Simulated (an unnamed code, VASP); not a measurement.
One calculation of Zr2Ti, two programs

```xyz
6
Lattice="0.0000 4.0452 4.0452 4.0452 0.0000 4.0452 4.0452 4.0452 0.0000" Properties=species:S:1:pos:R:3 pbc="T T T"
Zr    5.0565    5.0565    5.0565
Zr    5.0565    3.0339    3.0339
Zr    3.0339    3.0339    5.0565
Zr    3.0339    5.0565    3.0339
Ti    0.0000    0.0000    0.0000
Ti    2.0226    2.0226    2.0226
```

Alike in both runs: functional PBE; k mesh 4 × 4 × 4; occupations gaussian, width 0.1 eV; no spin polarisation.

The unnamed code relaxed the structure, and its values are those at the end. VASP's run is a single point on that final structure, the one shown.

|  | VASP | unnamed code |
| --- | --- | --- |
| version | VASP 6.6.1 | unnamed code |
| potentials or method | VASP PAW PBE potentials, release 64 (Zr_sv, Ti_sv) | scalar-relativistic, plane waves, PAW |
| plane-wave cutoff (eV) | 500 | 420 |
| valence electrons in the cell | 72 | 72 |

```tsv
	VASP	unnamed code	unnamed code less VASP
gap on the k mesh at the Fermi level (eV)	none	none	-
pressure (GPa)	0.1	0.1	-0.06
```

A gap of «none» marks a metal or a gap that the smearing closes. With one functional, cell and mesh, what is left measures potentials, basis and numerics.

Time and hardware:

- unnamed code: 27 s of wall time on 1 thread of an Arm Neoverse V1, started by `dft run input.yaml --threads 1 --pin off --max-ram 2560MiB --backend cpu --events-out ev --progress --plain --runs-dir out`.

Each time is that of a single run on a host shared with other jobs, which can slow it. The unnamed code's time covers its whole relaxation, of 8 steps. The unnamed code was a development build.
